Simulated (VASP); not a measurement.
# AgCl (Pm-3m) in VASP: a series of runs, part 3 of 3

VASP 6.6.1.

## Step 6: Electric field gradients, PBEsol (19.74 Å³/atom)

This run uses another cell than the first one, of 19.74 Å³/atom.

INCAR

```
  PREC = Accurate
  ENCUT = 520
  EDIFF = 1E-8
  ISMEAR = -1
  SIGMA = 0.01
  LREAL = False
  LASPH = True
  NELM = 60
  ALGO = Normal
  ISIF = 2
  LWAVE = False
  LCHARG = False
  GGA = PS
  LEFG = True
  NBANDS = 16
```

KPOINTS

```
Automatic mesh
0
Gamma
  9 9 9
```

POSCAR

```
AgCl
1.0
    3.4051147197      0.0000000000      0.0000000000
    0.0000000000      3.4051147197      0.0000000000
    0.0000000000      0.0000000000      3.4051147197
Ag Cl
1 1
Direct
    0.0000000000      0.0000000000      0.0000000000
    0.5000000000      0.5000000000      0.5000000000
```

Potentials or basis: VASP PAW PBE potentials, release 64 (Ag, Cl).

Command:

```console
> cat potpaw_PBE.64/Ag/POTCAR potpaw_PBE.64/Cl/POTCAR > POTCAR
> mpirun -np 1 vasp_std > vasp.out
```

OUTCAR:

```text
PREC = Accurate
   ENCUT = 520
   EDIFF = 1E-8
   ISMEAR = -1
   LREAL = False
   LASPH = True
   NELM = 60
   ISIF = 2
   GGA = PS

 ion  position               nearest neighbor table
   1  0.000  0.000  0.000-   2 2.95   2 2.95   2 2.95   2 2.95   2 2.95   2 2.95   2 2.95   2 2.95

   2  0.500  0.500  0.500-   1 2.95   1 2.95   1 2.95   1 2.95   1 2.95   1 2.95   1 2.95   1 2.95

  LATTYP: Found a simple cubic cell.
 ALAT       =     3.4051147197

  Lattice vectors:

 A1 = (   3.4051147197,   0.0000000000,   0.0000000000)
 A2 = (   0.0000000000,   3.4051147197,   0.0000000000)
 A3 = (   0.0000000000,   0.0000000000,   3.4051147197)

Analysis of symmetry for initial positions (statically):
=====================================================================
 Subroutine PRICEL returns:
 Original cell was already a primitive cell.

 Routine SETGRP: Setting up the symmetry group for a
 simple cubic supercell.

 Subroutine GETGRP returns: Found 48 space group operations
 (whereof 48 operations were pure point group operations)
 out of a pool of 48 trial point group operations.

The static configuration has the point symmetry O_h .

Analysis of symmetry for dynamics (positions and initial velocities):
=====================================================================
 Subroutine PRICEL returns:
 Original cell was already a primitive cell.

 Routine SETGRP: Setting up the symmetry group for a
 simple cubic supercell.

 Subroutine GETGRP returns: Found 48 space group operations
 (whereof 48 operations were pure point group operations)
 out of a pool of 48 trial point group operations.

The dynamic configuration has the point symmetry O_h .

 Subroutine INISYM returns: Found 48 space group operations
 (whereof 48 operations are pure point group operations),
 and found     1 'primitive' translations

----------------------------------------------------------------------------------------

                                     Primitive cell

  volume of cell :      39.4816

  direct lattice vectors                    reciprocal lattice vectors
     3.405114720  0.000000000  0.000000000     0.293675862  0.000000000  0.000000000
     0.000000000  3.405114720  0.000000000     0.000000000  0.293675862  0.000000000
     0.000000000  0.000000000  3.405114720     0.000000000  0.000000000  0.293675862

  length of vectors
     3.405114720  3.405114720  3.405114720     0.293675862  0.293675862  0.293675862

  position of ions in fractional coordinates (direct lattice)
     0.000000000  0.000000000  0.000000000
     0.500000000  0.500000000  0.500000000

  ion indices of the primitive-cell ions
   primitive index   ion index
                 1           1
                 2           2

----------------------------------------------------------------------------------------

 KPOINTS: Automatic mesh

Automatic generation of k-mesh.
[... 72 lines left out ...]
   ISIF   =      2    stress and relaxation
   ISYM   =      2    0-nonsym 1-usesym 2-fastsym
   POTIM  = 0.5000    time-step for ionic-motion
   TEBEG  =    0.0;   TEEND  =   0.0 temperature during run
   PSTRESS=    0.0 pullay stress
   NELECT =      18.0000    total number of electrons
   NUPDOWN=      -1.0000    fix difference up-down
   EMIN   =  10.00;   EMAX   =-10.00  energy-range for DOS
   EFERMI =   0.00;   METHOD = LEGACY
   ISMEAR =    -1;   SIGMA  =   0.01  broadening in eV -4-tet -1-fermi 0-gaus
   EFERMI_NEDOS =   21; number of points for ismear=-14 and -15
   IALGO  =     38    algorithm
   IMIX   =      4    mixing-type and parameters
     AMIX     =   0.40;   BMIX     =  1.00
     AMIX_MAG =   1.60;   BMIX_MAG =  1.00
  volume/ion in A,a.u.               =      19.74       133.22
  Fermi-wavevector in a.u.,A,eV,Ry     =   1.259990  2.381037 21.600282  1.587576
  Thomas-Fermi vector in A             =   2.393523
   LORBIT       =      0    0 simple, 1 ext, 2 COOP (PROOUT), +10 PAW based schemes
   GGA     = PS    functional components
   LHFCALC =     F    Hartree Fock is set to
   AEXX    =    0.0000 exact exchange contribution
   IVDW    =     0    specifies the selected vdW correction
   LEPSILON=     F    determine dielectric tensor
   LRPA    =     F    only Hartree local field effects (RPA)
 non-spin polarized calculation
  energy-cutoff  :      520.00
  volume of cell :       39.48
 maximum number of plane-waves:      1079
 NGX is ok and might be reduce to    28

 number of electron      18.0000004 magnetization

 Free energy of the ion-electron system (eV)
  ---------------------------------------------------
  ext. energy  EPLUGINS =         0.00000000
  ---------------------------------------------------
  free energy    TOTEN  =        -5.79067585 eV

  energy without entropy =       -5.79067585  energy(sigma->0) =       -5.79067585

 E-fermi :   4.3203     XC(G=0): -10.7523

 val. band max:        4.0754836935   @ k =   0.4444   0.0000   0.0000
 cond. band min:       4.5255632812   @ k =   0.0000   0.0000   0.0000
 fundamental gap:      0.4500795877
 Fermi energy:         4.3202529905

 k-point     1 :       0.0000    0.0000    0.0000
  band No.  band energies     occupation
      1     -10.6240      2.00000
      2       1.2442      2.00000
      3       1.2442      2.00000
      4       2.2547      2.00000
      5       2.2547      2.00000
      6       2.2547      2.00000
[... 433 lines left out ...]
      3       0.4096      2.00000
      4       1.6072      2.00000
      5       1.7788      2.00000
      6       1.9780      2.00000
[... 8 lines left out ...]
     15      18.1441      0.00000
     16      20.1391      0.00000

 [... further k-points ...]

------------------------ aborting loop because EDIFF is reached ----------------------------------------

  FORCE on cell =-STRESS in cart. coord.  units (eV):
  Direction    XX          YY          ZZ          XY          YZ          ZX
  --------------------------------------------------------------------------------------
  -------------------------------------------------------------------------------------
  Total       -0.9005178     -0.9005178     -0.9005178     -0.0000000     -0.0000000      0.0000000
  in kB      -36.5432915    -36.5432915    -36.5432915     -0.0000000     -0.0000000      0.0000000
  external PRESSURE =     -36.5432915 kB  Pullay stress =       0.0000000 kB

 VOLUME and BASIS-vectors are now :
 -----------------------------------------------------------------------------
  energy-cutoff  :      520.00
  volume of cell :       39.48
      direct lattice vectors                 reciprocal lattice vectors
     3.405114720  0.000000000  0.000000000     0.293675862  0.000000000  0.000000000
     0.000000000  3.405114720  0.000000000     0.000000000  0.293675862  0.000000000
     0.000000000  0.000000000  3.405114720     0.000000000  0.000000000  0.293675862

 POSITION                                       TOTAL-FORCE (eV/Angst)
 -----------------------------------------------------------------------------------
      0.00000      0.00000      0.00000         0.000000      0.000000      0.000000
      1.70256      1.70256      1.70256         0.000000      0.000000      0.000000
 -----------------------------------------------------------------------------------
    total drift:                               -0.000000      0.000000      0.000000

  FREE ENERGIE OF THE ION-ELECTRON SYSTEM (eV)
  ---------------------------------------------------
  free  energy   TOTEN  =        -5.7906758544 eV

  energy  without entropy=       -5.7906758544  energy(sigma->0) =       -5.79067585

 Electric field gradients (V/A^2)
---------------------------------------------------------------------
 ion       V_xx      V_yy      V_zz      V_xy      V_xz      V_yz
---------------------------------------------------------------------
   1       0.000     0.000    -0.000     0.000    -0.000     0.000
   2       0.000     0.000     0.000     0.000     0.000     0.000
---------------------------------------------------------------------

 Electric field gradients after diagonalization (V/A^2)
 (convention: |V_zz| > |V_xx| > |V_yy|)
----------------------------------------------------------------------
 ion       V_xx      V_yy      V_zz     asymmetry (V_yy - V_xx)/ V_zz
----------------------------------------------------------------------
   1       0.000     0.000    -0.000       0.029
   2       0.000     0.000     0.000      -0.099
----------------------------------------------------------------------

           NMR quadrupolar parameters

 Cq : quadrupolar parameter    Cq=e*Q*V_zz/h
 eta: asymmetry parameters     (V_yy - V_xx)/ V_zz
 Q  : nuclear electric quadrupole moment in mb (millibarn)
----------------------------------------------------------------------
 ion       Cq(MHz)       eta       Q (mb)
----------------------------------------------------------------------
   1      -0.000       0.029       1.000
   2       0.000      -0.099       1.000
----------------------------------------------------------------------
```

Run time: 9.4 s. Hardware: 1 thread of Intel Xeon 6975P-C (Granite Rapids), shared host; peak memory 0.16 GiB.

What came out:

| Property | Result |
| --- | --- |
| Free energy | -5.7907 eV |
| Pressure | -3.7 GPa |
| Band gap on the k mesh | 0.45 eV (least direct gap 2.02 eV) |
| Largest electric field gradient by atom | under 0.05 V/Å² on every atom |

Caveat: the cell stands under tension; semilocal functionals underestimate gaps, and a narrow one can read as zero; the PAW data sets were made with another functional, which shifts forces and pressure a little; an odd mesh through Γ misses points on the zone boundary, where band edges can lie.

## Step 7: Summary

| cell | gap on the mesh (eV) | pressure (GPa) |
| --- | --- | --- |
| a = 3.411 Å, 2 atoms | 0.45 | -3.9 |
| a = 3.388 Å, 2 atoms | 0.46 | -2.9 |
| a = 3.405 Å, 2 atoms | 0.45 | -3.7 |

Alike in all rows: task electric field gradients; level PBEsol; potentials or basis VASP PAW PBE potentials, release 64 (Ag, Cl); no spin polarisation; k mesh 9 × 9 × 9; cutoff (eV) 520; smearing fermi-dirac 0.01 eV.

Caveats: semilocal functionals underestimate gaps, and a narrow one can read as zero; the PAW data sets were made with another functional, which shifts forces and pressure a little; an odd mesh through Γ misses points on the zone boundary, where band edges can lie; the cell stands under tension (at least some runs).

Total energies depend on the potentials used, so only differences within one code and one set of settings carry meaning.
